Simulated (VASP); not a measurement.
The system is CrN2.

```
CELL_PARAMETERS angstrom
3.90179 0.00000 0.00000
0.00000 4.80951 0.00000
0.00000 0.00000 2.78417
ATOMIC_POSITIONS crystal
Cr 0.00000 0.00000 0.00000
Cr 0.50000 0.50000 0.50000
N 0.86617 0.58878 0.00000
N 0.13383 0.41123 0.00000
N 0.36617 0.91122 0.50000
N 0.63383 0.08878 0.50000
```

Base run:

| Item | Value |
| --- | --- |
| Program | VASP 6.6.1 |
| Functional | PBEsol |
| Potentials or basis | VASP PAW PBE potentials, release 64 (Cr_sv, N) |
| Cutoff | 700 eV |
| k mesh | 6 × 5 × 8 |
| Occupations | fermi-dirac, width 0.05 eV |
| Spin | collinear spin, ferromagnetic start |
| Starting moments | [1.5, 1.5, 0.0, 0.0, 0.0, 0.0] μB |
| Fixed moment | 3 μB |

Its results: pressure -13.5 GPa; site moments Cr +1.56; N -0.11 μB; largest force 0.190 eV/Å.

**Question.** The run is repeated on the same cell with these changes: fixed moment from 3 μB to 1.5 μB; moments at the start from [1.5, 1.5, 0.0, 0.0, 0.0, 0.0] to [0.75, 0.75, 0.0, 0.0, 0.0, 0.0]. What comes out?

**Answer.** Pressure -16.0 GPa; site moments Cr +0.77; N -0.05 μB; largest force 0.174 eV/Å.

Caveats: the PAW data sets were made with another functional, which shifts forces and pressure a little; the total moment is fixed, so each spin has its own Fermi level and the state may be an excited one; the run started ferromagnetic, and an antiferromagnetic order may lie lower in energy; the cell stands under tension (at least some runs); the stress differs along the axes, from -20 to -11 GPa (at least some runs).

Of two timed runs behind this (PBEsol single point; inputs of 6 atoms), the shorter needed 2.5 min of wall time and the longer 8 min, on one MPI rank of Intel Xeon 6975P-C (Granite Rapids) or Intel Xeon Platinum 8259CL (Skylake/Cascade Lake). Launch command: `mpirun -np 1 vasp_std > vasp.out`. The hosts were shared with other jobs.
